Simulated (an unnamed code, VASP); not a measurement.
# One calculation of Ga2SiS, two programs

```
Ga Si S
1.0
     4.82442    0.00000    0.00000
    -2.41221    4.17807    0.00000
     0.00000    0.00000    4.03109
Ga Si S
2 1 1
Direct
  0.00000 0.00000 0.50000
  0.00000 0.00000 0.00000
  0.66667 0.33333 0.00000
  0.33333 0.66667 0.50000
```

Alike in both runs: task relaxation of cell and atoms; functional PBE; k mesh 4 × 4 × 4; occupations gaussian, width 0.15 eV; no spin polarisation.

|  | VASP | unnamed code |
| --- | --- | --- |
| version | VASP 6.6.1 | unnamed code |
| potentials or method | VASP PAW PBE potentials, release 64 (Ga_d, Si, S) | scalar-relativistic, plane waves, PAW |
| plane-wave cutoff (eV) | 500 | 420 |
| valence electrons in the cell | 36 | 36 |

```csv
,VASP,unnamed code,unnamed code less VASP
"gap on the k mesh at the Fermi level, each at its own relaxed structure (eV)",none,none,-
relaxed volume (Å³/atom),21.60,21.90,+0.301
relaxed length of the cell vector where the two differ most in proportion (Å),5.717,5.828,+0.1114
```

A gap of «none» marks a metal or a gap that the smearing closes.

The k mesh is coarse, so the values compare programs but aren't converged.

Cost of the runs:

|  | VASP | unnamed code |
| --- | --- | --- |
| wall time | not given | 75 s |
| run on | 1 core | 1 thread |
| processor | Intel Xeon 8259CL | Intel Xeon at 2.5 GHz (Skylake/Cascade Lake) |
| launch command | `mpirun -np 1 vasp_std > vasp.out` | `dft run input.yaml --threads 1 --pin off --max-ram 2560MiB --backend cpu --events-out ev --progress --plain --runs-dir out` |

Each run was timed once on a shared host, so it is rough. The unnamed code's time covers its whole relaxation, of 13 steps. The unnamed code was a development build. These times show the scale of the cost.
